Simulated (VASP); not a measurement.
Crystal: SnTe.

```xyz
2
Lattice="0.0000 3.5840 3.5840 3.5840 0.0000 3.5840 3.5840 3.5840 0.0000" Properties=species:S:1:pos:R:3 pbc="T T T"
Sn    0.0000    0.0000    0.0000
Te    1.7920    1.7920    1.7920
```

Base run:

```yaml
Program: VASP 6.6.1
Functional: PBE-based screened hybrid with 50 % exact exchange
Potentials_or_basis: VASP PAW PBE potentials, release 64 (Sn_d, Te)
Cutoff: 400 eV
k_mesh: 4 × 4 × 4
Occupations: fermi-dirac, width 0.02 eV
Spin: no spin polarisation
```

Its results: band gap on the k mesh 1.15 eV (least direct gap 2.08 eV); pressure -0.8 GPa.

**Question.** The run is repeated on the same cell with these changes: functional from PBE-based screened hybrid with 50 % exact exchange to r2SCAN; cutoff from 400 eV to 550 eV; occupations from fermi-dirac, width 0.02 eV to gaussian, width 0.2 eV. What comes out?

**Answer.** Band gap on the k mesh 0.10 eV (least direct gap 0.88 eV); pressure -0.4 GPa.

Caveats: the structure was generated, so it needn't be the stable form of SnTe; the PAW data sets were made with another functional, which shifts forces and pressure a little; spin-orbit coupling is left out, which moves the levels of the heavy elements; semilocal functionals underestimate gaps, and a narrow one can read as zero (at least some runs).

A k mesh can miss the band edges.

Cost: of two timed runs behind this (inputs of 2 atoms), the shorter took 54 s of wall time and the longer 16 min, on one MPI rank of AMD EPYC 7R13 (Zen 3). Among them: r2SCAN single point, 54 s. Launch command: `mpirun -np 1 vasp_std > vasp.out`. The hosts were shared, so the times are rough.
